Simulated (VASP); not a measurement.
A run of VASP 6.6.1 is set up as follows.

The input INCAR:

```
ALGO = Normal ; EDIFF = 1E-6
ENCUT = 600 ; GGA = PE
GGA_COMPAT = False ; ISIF = 2
ISMEAR = 1 ; LASPH = True
LCHARG = False ; LDAU = True
LDAUJ = 0 0 ; LDAUL = 2 -1
LDAUPRINT = 1 ; LDAUTYPE = 2
LDAUU = 4 0 ; LMAXMIX = 4
LREAL = False ; LWAVE = False
NBANDS = 16 ; NELM = 200
PREC = Accurate ; SIGMA = 0.025
```

Contents of KPOINTS:

```
k-points
0
Gamma
  6 6 6
```

File POSCAR:

```
HfC2
1.0
    0.0000000000      2.5704480000      2.5704480000
    2.5704480000      0.0000000000      2.5704480000
    2.5704480000      2.5704480000      0.0000000000
Hf C
1 2
Direct
    0.0000000000      0.0000000000      0.0000000000
    0.2500000000      0.2500000000      0.2500000000
    0.7500000000      0.7500000000      0.7500000000
```

Potentials or basis: VASP PAW PBE potentials, release 64 (Hf_pv, C).

The run is started by

```console
$ cat potpaw_PBE.64/Hf_pv/POTCAR potpaw_PBE.64/C/POTCAR > POTCAR
$ mpirun -np 1 vasp_std > vasp.out
```

Q: What does it give for the pressure?

A: 33.1 GPa.

Q: Estimate the band gap on the k mesh.

A: Zero (bands 9 and 10 overlap by 2.35 eV).

Eigenvalues of the final occupation matrices:
```csv
site,spin,trace,eigenvalues
site 1 d,1,0.84,0.09 0.09 0.22 0.22 0.22
site 1 d,2,0.84,0.09 0.09 0.22 0.22 0.22
```

Caveat: the cell stands under pressure; spin-orbit coupling is left out, which moves the levels of the heavy elements; U without spin polarisation on a metal has little footing; the U is typed as a test and isn't derived for this compound.

Time and hardware: the PBE+U single point behind this (3 atoms in its input) needed 20 s of wall time on one MPI rank of Intel Xeon 8481C. The host was shared with other jobs, which can slow a run.
